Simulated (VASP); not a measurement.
SiO2, 6 atoms in the cell. The structure is tetragonal, space group P4_2/mnm (No. 136). Conventional cell: a = 4.355 Å, b = 4.355 Å, c = 2.500 Å, α = 90.00°, β = 90.00°, γ = 90.00°. Within 2.3 Å of Si (site symmetry mmm) lie 6 O at 1.73 to 1.88 Å. Within 2.3 Å of O (site symmetry m2m) lie 3 Si at 1.73 to 1.88 Å. 

| Quantity | Value |
| --- | --- |
| Program | VASP 6.6.1 |
| Task | single point |
| Functional | LDA |
| Potentials or basis | VASP PAW LDA potentials, release 64 (Si, O_h) |
| Cutoff | 1340 eV |
| k mesh | 6 × 6 × 10 |
| Occupations | gaussian, width 0.05 eV |
| Spin | no spin polarisation |
| Dipole correction | no |
| Further INCAR settings | ALGO = Normal; EDIFF = 1e-06; NBANDS = 25 |

Potentials or basis: VASP PAW LDA potentials, release 64 (Si, O_h).

Command:

```bash
$ cat potpaw_LDA.64/Si/POTCAR potpaw_LDA.64/O_h/POTCAR > POTCAR
$ mpirun -np 1 vasp_std > vasp.out
```

Hardware: 1 thread of Intel(R) Xeon(R) Platinum 8259CL CPU @ 2.50GHz (Skylake/Cascade Lake) (shared host).

Q: How long does it take, and how much memory?

A: Run time: 3.2 min on 1 thread of Intel(R) Xeon(R) Platinum 8259CL CPU @ 2.50GHz (Skylake/Cascade Lake), on a shared host, peak memory 0.36 GiB. Counts: scf iterations 13, k points 60.
